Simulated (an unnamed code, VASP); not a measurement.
**One calculation of Hf4F3, two programs**

```
Hf F
1.0
     4.99240    0.00000    0.00000
     0.00000    4.99240    0.00000
     0.00000    0.00000    4.99240
Hf F
4 3
Direct
  0.29241 0.70759 0.29241
  0.70759 0.29241 0.29241
  0.29241 0.29241 0.70759
  0.70759 0.70759 0.70759
  0.00000 0.00000 0.50000
  0.50000 0.00000 0.00000
  0.00000 0.50000 0.00000
```

Change from the starting cell: species swapped into the Sn3As4 type (P-43m, No. 215).

Alike in both runs: functional PBE; k mesh 6 × 6 × 6; occupations gaussian, width 0.1 eV; no spin polarisation.

The unnamed code relaxed the structure, and its values are those at the end. VASP's run is a single point on that final structure, the one shown.

|  | VASP | unnamed code |
| --- | --- | --- |
| version | VASP 6.6.1 | unnamed code |
| potentials or method | VASP PAW PBE potentials, release 64 (Hf_pv, F) | scalar-relativistic, plane waves, PAW |
| plane-wave cutoff (eV) | 520 | 420 |
| valence electrons in the cell | 61 | 125 |

The unnamed code gave:

| Property | Result |
| --- | --- |
| gap on the k mesh at the Fermi level (eV) | none |
| pressure (GPa) | 0.0 |
| rms of the force components (eV/Å) | 0.002 |

Question: What did VASP give for the same quantities?

Answer: gap on the k mesh at the Fermi level (eV): none; pressure (GPa): -1.4; rms of the force components (eV/Å): 0.009.

A gap of «none» marks a metal or a gap that the smearing closes. With one functional, cell and mesh, what is left measures potentials, basis and numerics. VASP's potentials hold 61 valence electrons a cell and the unnamed code's 125, so a difference there can come from the potentials and not from the codes.

Spin-orbit coupling is off throughout.

Run times:

|  | unnamed code | VASP |
| --- | --- | --- |
| wall time | 27 s | not given |
| run on | 1 thread | 1 core |
| processor | AMD EPYC 9R45 (Zen 5) | Intel Xeon 6975P-C (Granite Rapids) |
| launch command | `dft run input.yaml --threads 1 --pin off --max-ram 2560MiB --backend cpu --events-out ev --progress --plain --runs-dir out` | `mpirun -np 1 vasp_std > vasp.out` |

Each run was timed once on a shared host, so it is rough. The unnamed code's time covers its whole relaxation, of 4 steps. The unnamed code was a development build.
